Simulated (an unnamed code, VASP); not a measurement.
# One calculation of Rh, two programs

INCAR

```
SYSTEM = Rh
PREC     = Accurate       ! precision mode
ENCUT    = 520            ! plane-wave cutoff, eV
EDIFF    = 1E-6           ! SCF threshold, eV
ISMEAR   = -1             ! smearing method
SIGMA    = 0.08           ! smearing width, eV
LREAL    = .FALSE.        ! projectors in reciprocal space
LASPH    = .TRUE.         ! aspherical terms in the spheres
NELM     = 80             ! most SCF steps
ALGO     = Normal         ! electronic algorithm
ISIF     = 2              ! what is computed and relaxed
LWAVE    = .FALSE.        ! write WAVECAR
LCHARG   = .FALSE.        ! write CHGCAR
LDIPOL   = .TRUE.       
IDIPOL   = 3            
DIPOL    = 0.5 0.5 0.500
NBANDS   = 46             ! bands
```

The input KPOINTS:

```
Automatic mesh
0
G
  14 10 1
  0 0 0
```

Contents of POSCAR:

```
Rh
1.0
    2.6548623924      0.0000000000      0.0000000000
    0.0000000000      3.7545424016      0.0000000000
    0.0000000000      0.0000000000     21.3097000000
Rh
5
Direct
    0.0000000000      0.0000000000      0.3754153088
    0.5000000000      0.5000000000      0.4377076545
    0.0000000000      0.0000000000      0.4999999998
    0.5000000000      0.5000000000      0.5622923455
    0.0000000000      0.0000000000      0.6245846912
```

Input for the unnamed code:

```yaml
crystal:
  lattice:
    - [2.6548623924, 0.0, 0.0]
    - [0.0, 3.7545424016, 0.0]
    - [0.0, 0.0, 21.3097]
  atoms:
    - { symbol: Rh, position: [0.0, 0.0, 0.3754153088] }
    - { symbol: Rh, position: [0.5, 0.5, 0.4377076545] }
    - { symbol: Rh, position: [0.0, 0.0, 0.4999999998] }
    - { symbol: Rh, position: [0.5, 0.5, 0.5622923455] }
    - { symbol: Rh, position: [0.0, 0.0, 0.6245846912] }
kpoints:
  mp_grid: { grid: [14, 10, 1] }
scf:
  occupations: { method: fermi_dirac, width: 0.08 }
hamiltonian:
  xc: lda
  pseudopotentials: { kind: all_electron, lapw: { basis_error: 0.001 } }
output:
  forces: true
  stress: true
  eigenvalues: true
  populations: true
  dos: { projected: true, de: 0.2, e_range: [-14, 8] }
efield:
  axis: 3
  amplitude: 0
  dipole_correction: true
```

Alike in both runs: task single point; functional LDA; k mesh 14 × 10 × 1; occupations fermi-dirac, width 0.08 eV; no spin polarisation.

|  | VASP | unnamed code |
| --- | --- | --- |
| version | VASP 6.6.1 | unnamed code |
| potentials or method | VASP PAW LDA potentials, release 64 (Rh_pv), cutoff 520 eV | all-electron LAPW, scalar-relativistic |

The unnamed code gave:

```
rms of the force components (eV/Å) : 0.591
```

Estimate VASP's values.

rms of the force components (eV/Å): 0.579.

LDA's correlation is that of Perdew and Zunger in VASP and of Perdew and Wang (1992) in the unnamed code. Atom by atom the forces differ by 0.017 eV/Å (rms over components). The unnamed code ran all-electron here, and VASP with PAW potentials.

Time and hardware:

- unnamed code: 120 s of wall time on 2 threads of an Intel Xeon 6975P-C (Granite Rapids), started by `dft run input.yaml --threads 2 --pin off --max-ram 4096MiB --backend cpu --events-out ev --progress --plain --runs-dir out`.

Each run was timed once on a host shared with other jobs, which can slow it. A time includes anything else that the run computed. The unnamed code was a development build. These times show the scale of the cost.
